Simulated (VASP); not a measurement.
# MnSb (Pm-3m) in VASP: notebook

MnSb is run at these levels: PBE; tasks: single point.

Everything below comes from runs of VASP 6.6.1. Logs are shortened: lines on timing, memory, paths and dates and some standing lists are left out, and cuts for length are marked.

## (1) The cell of the first run

It takes space group Pm-3m (No. 221, cubic). The conventional cell has a = 3.123 Å, b = 3.123 Å, c = 3.123 Å, α = 90.00°, β = 90.00°, γ = 90.00°. Mn (site symmetry m-3m) has 8 Sb at 2.70 Å and 6 Mn at 3.12 Å within 3.6 Å. Sb (site symmetry m-3m) has 8 Mn at 2.70 Å and 6 Sb at 3.12 Å within 3.6 Å.

## (2) Single point, PBE

File INCAR:

```
SYSTEM = MnSb
PREC = Accurate ; ENCUT = 520
EDIFF = 1E-7 ; ISMEAR = 0
SIGMA = 0.1 ; LREAL = .FALSE.
LASPH = .TRUE. ; NELM = 80
ALGO = Normal ; ISIF = 2
LWAVE = .FALSE. ; LCHARG = .FALSE.
GGA = PE ; NBANDS = 16
```

File KPOINTS:

```
regular mesh
0
G
  12 12 12
  0 0 0
```

File POSCAR:

```
MnSb
1.0
    3.1225304897      0.0000000000      0.0000000000
    0.0000000000      3.1225304897      0.0000000000
    0.0000000000      0.0000000000      3.1225304897
Mn Sb
1 1
Direct
    0.0000000000      0.0000000000      0.0000000000
    0.5000000000      0.5000000000      0.5000000000
```

Potentials or basis: VASP PAW PBE potentials, release 64 (Mn_pv, Sb).

Command:

```bash
> cat potpaw_PBE.64/Mn_pv/POTCAR potpaw_PBE.64/Sb/POTCAR > POTCAR
> mpirun -np 1 vasp_std > vasp.out
```

OUTCAR:

```text
SYSTEM = MnSb
   PREC = Accurate
   ENCUT = 520
   EDIFF = 1E-7
   ISMEAR = 0
   LREAL = .FALSE.
   LASPH = .TRUE.
   NELM = 80
   ISIF = 2
   GGA = PE

 ion  position               nearest neighbor table
   1  0.000  0.000  0.000-   2 2.70   2 2.70   2 2.70   2 2.70   2 2.70   2 2.70   2 2.70   2 2.70

   2  0.500  0.500  0.500-   1 2.70   1 2.70   1 2.70   1 2.70   1 2.70   1 2.70   1 2.70   1 2.70

  LATTYP: Found a simple cubic cell.
 ALAT       =     3.1225304897

  Lattice vectors:

 A1 = (   3.1225304897,   0.0000000000,   0.0000000000)
 A2 = (   0.0000000000,   3.1225304897,   0.0000000000)
 A3 = (   0.0000000000,   0.0000000000,   3.1225304897)

Analysis of symmetry for initial positions (statically):
=====================================================================
 Subroutine PRICEL returns:
 Original cell was already a primitive cell.

 Routine SETGRP: Setting up the symmetry group for a
 simple cubic supercell.

 Subroutine GETGRP returns: Found 48 space group operations
 (whereof 48 operations were pure point group operations)
 out of a pool of 48 trial point group operations.

The static configuration has the point symmetry O_h .

Analysis of symmetry for dynamics (positions and initial velocities):
=====================================================================
 Subroutine PRICEL returns:
 Original cell was already a primitive cell.

 Routine SETGRP: Setting up the symmetry group for a
 simple cubic supercell.

 Subroutine GETGRP returns: Found 48 space group operations
 (whereof 48 operations were pure point group operations)
 out of a pool of 48 trial point group operations.

The dynamic configuration has the point symmetry O_h .

 Subroutine INISYM returns: Found 48 space group operations
 (whereof 48 operations are pure point group operations),
 and found     1 'primitive' translations

----------------------------------------------------------------------------------------

                                     Primitive cell

  volume of cell :      30.4453

  direct lattice vectors                    reciprocal lattice vectors
     3.122530490  0.000000000  0.000000000     0.320253078  0.000000000  0.000000000
     0.000000000  3.122530490  0.000000000     0.000000000  0.320253078  0.000000000
     0.000000000  0.000000000  3.122530490     0.000000000  0.000000000  0.320253078

  length of vectors
     3.122530490  3.122530490  3.122530490     0.320253078  0.320253078  0.320253078

  position of ions in fractional coordinates (direct lattice)
     0.000000000  0.000000000  0.000000000
     0.500000000  0.500000000  0.500000000

  ion indices of the primitive-cell ions
[... 79 lines left out ...]
   IBRION =     -1    ionic relax: 0-MD 1-quasi-New 2-CG
   NFREE  =      0    steps in history (QN), initial steepest desc. (CG)
   ISIF   =      2    stress and relaxation
   ISYM   =      2    0-nonsym 1-usesym 2-fastsym
   POTIM  = 0.5000    time-step for ionic-motion
   TEBEG  =    0.0;   TEEND  =   0.0 temperature during run
   PSTRESS=    0.0 pullay stress
   NELECT =      18.0000    total number of electrons
   NUPDOWN=      -1.0000    fix difference up-down
   EMIN   =  10.00;   EMAX   =-10.00  energy-range for DOS
   EFERMI =   0.00;   METHOD = LEGACY
   ISMEAR =     0;   SIGMA  =   0.10  broadening in eV -4-tet -1-fermi 0-gaus
   EFERMI_NEDOS =   21; number of points for ismear=-14 and -15
   IALGO  =     38    algorithm
   IMIX   =      4    mixing-type and parameters
     AMIX     =   0.40;   BMIX     =  1.00
     AMIX_MAG =   1.60;   BMIX_MAG =  1.00
  volume/ion in A,a.u.               =      15.22       102.73
  Fermi-wavevector in a.u.,A,eV,Ry     =   1.374018  2.596517 25.686772  1.887925
  Thomas-Fermi vector in A             =   2.499482
   LORBIT       =      0    0 simple, 1 ext, 2 COOP (PROOUT), +10 PAW based schemes
   GGA     = PE    functional components
   LHFCALC =     F    Hartree Fock is set to
   AEXX    =    0.0000 exact exchange contribution
   IVDW    =     0    specifies the selected vdW correction
   LEPSILON=     F    determine dielectric tensor
   LRPA    =     F    only Hartree local field effects (RPA)
 non-spin polarized calculation
 Gauss-broadening in eV      SIGMA  =   0.10
  energy-cutoff  :      520.00
  volume of cell :       30.45
 maximum number of plane-waves:       840
 NGX is ok and might be reduce to    24
   NGX = 11   NGY = 11   NGZ = 11

 number of electron      17.9999972 magnetization

 Free energy of the ion-electron system (eV)
  ---------------------------------------------------
  ext. energy  EPLUGINS =         0.00000000
  ---------------------------------------------------
  free energy    TOTEN  =       -12.29268634 eV

  energy without entropy =      -12.28603693  energy(sigma->0) =      -12.28936163

 E-fermi :  12.1637     XC(G=0): -12.5032

 val. band max:       12.1599726305   @ k =   0.5000   0.4167   0.3333
 cond. band min:      12.1680873250   @ k =   0.3333   0.3333   0.3333
 fundamental gap:      0.0081146945
 Fermi energy:        12.1637370393

 k-point     1 :       0.0000    0.0000    0.0000
  band No.  band energies     occupation
      1     -35.4049      2.00000
      2     -35.4049      2.00000
      3     -35.4049      2.00000
      4      -1.8835      2.00000
      5       9.9958      2.00000
      6       9.9958      2.00000
[... 433 lines left out ...]
      3     -35.3987      2.00000
      4       1.8247      2.00000
      5       6.2211      2.00000
      6       7.7904      2.00000
[... 8 lines left out ...]
     15      23.1695      0.00000
     16      23.4608      0.00000

 [... further k-points ...]

------------------------ aborting loop because EDIFF is reached ----------------------------------------

  FORCE on cell =-STRESS in cart. coord.  units (eV):
  Direction    XX          YY          ZZ          XY          YZ          ZX
  --------------------------------------------------------------------------------------
  -------------------------------------------------------------------------------------
  Total        1.0863665      1.0863665      1.0863665     -0.0000000      0.0000000      0.0000000
  in kB       57.1698302     57.1698302     57.1698302     -0.0000000      0.0000000      0.0000000
  external PRESSURE =      57.1698302 kB  Pullay stress =       0.0000000 kB

 VOLUME and BASIS-vectors are now :
 -----------------------------------------------------------------------------
  energy-cutoff  :      520.00
  volume of cell :       30.45
      direct lattice vectors                 reciprocal lattice vectors
     3.122530490  0.000000000  0.000000000     0.320253078  0.000000000  0.000000000
     0.000000000  3.122530490  0.000000000     0.000000000  0.320253078  0.000000000
     0.000000000  0.000000000  3.122530490     0.000000000  0.000000000  0.320253078

 POSITION                                       TOTAL-FORCE (eV/Angst)
 -----------------------------------------------------------------------------------
      0.00000      0.00000      0.00000         0.000000      0.000000      0.000000
      1.56127      1.56127      1.56127         0.000000      0.000000      0.000000
 -----------------------------------------------------------------------------------
    total drift:                               -0.000000      0.000000      0.000000

  FREE ENERGIE OF THE ION-ELECTRON SYSTEM (eV)
  ---------------------------------------------------
  free  energy   TOTEN  =       -12.2926863385 eV

  energy  without entropy=      -12.2860369297  energy(sigma->0) =      -12.28936163
```

It took 28 s on 1 thread of Intel Xeon Platinum 8259CL at 2.50GHz (Skylake/Cascade Lake), shared host; peak memory 0.17 GiB.

Results:

```yaml
Free_energy: -12.2927 eV
Pressure: 5.7 GPa
Band_gap_on_the_k_mesh: zero (bands 9 and 10 overlap by 0.77 eV)
```

Caveat: the cell stands under pressure; spin-orbit coupling is left out, which moves the levels of the heavy elements; the run has no spin polarisation. Spin polarisation is off, so any magnetic state and its effect on volume and gap are missing.

## (3) Single point, PBE, collinear spin, ferromagnetic start

This run uses another cell than the first one, of 18.10 Å³/atom.

File INCAR:

```
SYSTEM = MnSb
  ALGO = Normal
  EDIFF = 1E-6
  ENCUT = 520
  GGA = PE
  ISIF = 2
  ISMEAR = 0
  ISPIN = 2
  LASPH = .TRUE.
  LCHARG = .FALSE.
  LMAXMIX = 4
  LORBIT = 11
  LREAL = .FALSE.
  LWAVE = .FALSE.
  MAGMOM = 4 0
  NBANDS = 20
  NELM = 150
  PREC = Accurate
  SIGMA = 0.1
```

File KPOINTS:

```
k-points
0
G
  6 6 6
  0 0 0
```

File POSCAR:

```
MnSb
1.0
    3.3080306403      0.0000000000      0.0000000000
    0.0000000000      3.3080306403      0.0000000000
    0.0000000000      0.0000000000      3.3080306403
Mn Sb
1 1
Direct
    0.0000000000      0.0000000000      0.0000000000
    0.5000000000      0.5000000000      0.5000000000
```

Potentials or basis: VASP PAW PBE potentials, release 64 (Mn_pv, Sb).

Command:

```bash
> cat potpaw_PBE.64/Mn_pv/POTCAR potpaw_PBE.64/Sb/POTCAR > POTCAR
> mpirun -np 1 vasp_std > vasp.out
```

OUTCAR:

```text
SYSTEM = MnSb
   EDIFF = 1E-6
   ENCUT = 520
   GGA = PE
   ISIF = 2
   ISMEAR = 0
   ISPIN = 2
   LASPH = .TRUE.
   LORBIT = 11
   LREAL = .FALSE.
   NELM = 150
   PREC = Accurate

 ion  position               nearest neighbor table
   1  0.000  0.000  0.000-   2 2.86   2 2.86   2 2.86   2 2.86   2 2.86   2 2.86   2 2.86   2 2.86

   2  0.500  0.500  0.500-   1 2.86   1 2.86   1 2.86   1 2.86   1 2.86   1 2.86   1 2.86   1 2.86

  LATTYP: Found a simple cubic cell.
 ALAT       =     3.3080306403

  Lattice vectors:

 A1 = (   3.3080306403,   0.0000000000,   0.0000000000)
 A2 = (   0.0000000000,   3.3080306403,   0.0000000000)
 A3 = (   0.0000000000,   0.0000000000,   3.3080306403)

Analysis of symmetry for initial positions (statically):
=====================================================================
 Subroutine PRICEL returns:
 Original cell was already a primitive cell.

 Routine SETGRP: Setting up the symmetry group for a
 simple cubic supercell.

 Subroutine GETGRP returns: Found 48 space group operations
 (whereof 48 operations were pure point group operations)
 out of a pool of 48 trial point group operations.

The static configuration has the point symmetry O_h .

Analysis of symmetry for dynamics (positions and initial velocities):
=====================================================================
 Subroutine PRICEL returns:
 Original cell was already a primitive cell.

 Routine SETGRP: Setting up the symmetry group for a
 simple cubic supercell.

 Subroutine GETGRP returns: Found 48 space group operations
 (whereof 48 operations were pure point group operations)
 out of a pool of 48 trial point group operations.

The dynamic configuration has the point symmetry O_h .

Analysis of structural, dynamic, and magnetic symmetry:
=====================================================================
 Subroutine PRICEL returns:
 Original cell was already a primitive cell.

 Routine SETGRP: Setting up the symmetry group for a
 simple cubic supercell.

 Subroutine GETGRP returns: Found 48 space group operations
 (whereof 48 operations were pure point group operations)
 out of a pool of 48 trial point group operations.

The overall configuration has the point symmetry O_h .

 Subroutine INISYM returns: Found 48 space group operations
 (whereof 48 operations are pure point group operations),
 and found     1 'primitive' translations

----------------------------------------------------------------------------------------

                                     Primitive cell

  volume of cell :      36.2000

  direct lattice vectors                    reciprocal lattice vectors
     3.308030640  0.000000000  0.000000000     0.302294661  0.000000000  0.000000000
     0.000000000  3.308030640  0.000000000     0.000000000  0.302294661  0.000000000
     0.000000000  0.000000000  3.308030640     0.000000000  0.000000000  0.302294661

  length of vectors
     3.308030640  3.308030640  3.308030640     0.302294661  0.302294661  0.302294661

  position of ions in fractional coordinates (direct lattice)
     0.000000000  0.000000000  0.000000000
     0.500000000  0.500000000  0.500000000

[... 63 lines left out ...]
   ISTART =      0    job   : 0-new  1-cont  2-samecut
   ICHARG =      2    charge: 1-file 2-atom 10-const
   ISPIN  =      2    spin polarized calculation?
   LNONCOLLINEAR =      F non collinear calculations
   LSORBIT =      F    spin-orbit coupling
   LASPH  =      T    aspherical Exc in radial PAW
   ENCUT  =  520.0 eV  38.22 Ry    6.18 a.u.   6.15  6.15  6.15*2*pi/ulx,y,z
   NELM   =    150;   NELMIN=  2; NELMDL= -5     # of ELM steps
   EDIFF  = 0.1E-05   stopping-criterion for ELM
   LREAL  =      F    real-space projection
   EDIFFG = 0.1E-04   stopping-criterion for IOM
   NSW    =      0    number of steps for IOM
   IBRION =     -1    ionic relax: 0-MD 1-quasi-New 2-CG
   NFREE  =      0    steps in history (QN), initial steepest desc. (CG)
   ISIF   =      2    stress and relaxation
   ISYM   =      2    0-nonsym 1-usesym 2-fastsym
   POTIM  = 0.5000    time-step for ionic-motion
   TEBEG  =    0.0;   TEEND  =   0.0 temperature during run
   PSTRESS=    0.0 pullay stress
   NELECT =      18.0000    total number of electrons
   NUPDOWN=      -1.0000    fix difference up-down
   EMIN   =  10.00;   EMAX   =-10.00  energy-range for DOS
   EFERMI =   0.00;   METHOD = LEGACY
   ISMEAR =     0;   SIGMA  =   0.10  broadening in eV -4-tet -1-fermi 0-gaus
   EFERMI_NEDOS =   21; number of points for ismear=-14 and -15
   IALGO  =     38    algorithm
   IMIX   =      4    mixing-type and parameters
     AMIX     =   0.40;   BMIX     =  1.00
     AMIX_MAG =   1.60;   BMIX_MAG =  1.00
  volume/ion in A,a.u.               =      18.10       122.14
  Fermi-wavevector in a.u.,A,eV,Ry     =   1.296969  2.450915 22.886736  1.682128
  Thomas-Fermi vector in A             =   2.428391
   LORBIT       =     11    0 simple, 1 ext, 2 COOP (PROOUT), +10 PAW based schemes
   GGA     = PE    functional components
   LHFCALC =     F    Hartree Fock is set to
   AEXX    =    0.0000 exact exchange contribution
   IVDW    =     0    specifies the selected vdW correction
   LEPSILON=     F    determine dielectric tensor
   LRPA    =     F    only Hartree local field effects (RPA)
 spin polarized calculation
 Gauss-broadening in eV      SIGMA  =   0.10
  energy-cutoff  :      520.00
  volume of cell :       36.20
 maximum number of plane-waves:       992
 NGX is ok and might be reduce to    28
   NGX = 13   NGY = 13   NGZ = 13

 number of electron      18.0000016 magnetization       3.0028324

 Free energy of the ion-electron system (eV)
  ---------------------------------------------------
  ext. energy  EPLUGINS =         0.00000000
  ---------------------------------------------------
  free energy    TOTEN  =       -12.52048515 eV

  energy without entropy =      -12.51211777  energy(sigma->0) =      -12.51630146

 E-fermi :   9.9275     XC(G=0): -11.5847

 val. band max:        9.9262928612   @ k =   0.3333   0.1667   0.1667
 cond. band min:       9.9690661263   @ k =   0.1667   0.1667   0.0000
 fundamental gap:      0.0427732651
 Fermi energy:         9.9275437987

 spin component 1

 k-point     1 :       0.0000    0.0000    0.0000
  band No.  band energies     occupation
      1     -39.3463      1.00000
      2     -39.3463      1.00000
      3     -39.3463      1.00000
      4      -2.9096      1.00000
      5       7.0343      1.00000
      6       7.0343      1.00000
[... 436 lines left out ...]
      6       4.9860      1.00000
[... 12 lines left out ...]
     19      30.9666      0.00000
     20      30.9666      0.00000
 Fermi energy:         9.9275437987

 spin component 2

 k-point     1 :       0.0000    0.0000    0.0000
  band No.  band energies     occupation
      1     -36.1077      1.00000
      2     -36.1077      1.00000
      3     -36.1077      1.00000
      4      -2.9318      1.00000
      5       9.0816      1.00000
      6       9.0816      1.00000
[... 449 lines left out ...]
     19      31.0616      0.00000
     20      31.0616      0.00000

------------------------ aborting loop because EDIFF is reached ----------------------------------------

  FORCE on cell =-STRESS in cart. coord.  units (eV):
  Direction    XX          YY          ZZ          XY          YZ          ZX
  --------------------------------------------------------------------------------------
  -------------------------------------------------------------------------------------
  Total        0.7676263      0.7676263      0.7676263     -0.0000000     -0.0000000      0.0000000
  in kB       33.9744057     33.9744057     33.9744057     -0.0000000     -0.0000000      0.0000000
  external PRESSURE =      33.9744057 kB  Pullay stress =       0.0000000 kB

 VOLUME and BASIS-vectors are now :
 -----------------------------------------------------------------------------
  energy-cutoff  :      520.00
  volume of cell :       36.20
      direct lattice vectors                 reciprocal lattice vectors
     3.308030640  0.000000000  0.000000000     0.302294661  0.000000000  0.000000000
     0.000000000  3.308030640  0.000000000     0.000000000  0.302294661  0.000000000
     0.000000000  0.000000000  3.308030640     0.000000000  0.000000000  0.302294661

 POSITION                                       TOTAL-FORCE (eV/Angst)
 -----------------------------------------------------------------------------------
      0.00000      0.00000      0.00000         0.000000      0.000000      0.000000
      1.65402      1.65402      1.65402         0.000000      0.000000      0.000000
 -----------------------------------------------------------------------------------
    total drift:                               -0.000000     -0.000000     -0.000000

  FREE ENERGIE OF THE ION-ELECTRON SYSTEM (eV)
  ---------------------------------------------------
  free  energy   TOTEN  =       -12.5204851495 eV

  energy  without entropy=      -12.5121177691  energy(sigma->0) =      -12.51630146

 total charge

# of ion       s       p       d       tot
------------------------------------------
    1        0.253   6.178   5.141  11.572
    2        1.191   1.201   0.068   2.459
--------------------------------------------------
tot          1.443   7.379   5.209  14.031

 magnetization (x)

# of ion       s       p       d       tot
------------------------------------------
    1        0.022   0.016   3.042   3.080
    2        0.026  -0.120   0.001  -0.093
--------------------------------------------------
tot          0.049  -0.104   3.042   2.987
```

stdout:

```text
POSCAR found type information on POSCAR MnSb
 POSCAR found :  2 types and       2 ions
 scaLAPACK will be used
 LDA part: xc-table for (Slater+PW92), standard interpolation
 POSCAR, INCAR and KPOINTS ok, starting setup
 FFT: planning ... GRIDC
 FFT: planning ... GRID_SOFT
 FFT: planning ... GRID
 WAVECAR not read
 entering main loop
```

Wall time 36 s (1 thread of Intel Xeon Platinum 8259CL at 2.50GHz (Skylake/Cascade Lake), shared host); peak memory 0.18 GiB.

What came out:

```yaml
Free_energy: -12.5205 eV
Pressure: 3.4 GPa
Net_moment: 3.00 μB per cell
Site_moments: Mn +3.08; Sb -0.09 μB
Valence_electrons_inside_the_program's_atomic_spheres: Mn 11.57; Sb 2.46
```

Caveat: the cell stands under pressure; spin-orbit coupling is left out, which moves the levels of the heavy elements; a cell with one magnetic atom can't hold antiferromagnetic order, which such compounds often take.

(Continued in part 2 of 2.)

The gap in the log of VASP goes by the Fermi energy; the results here count the filled bands.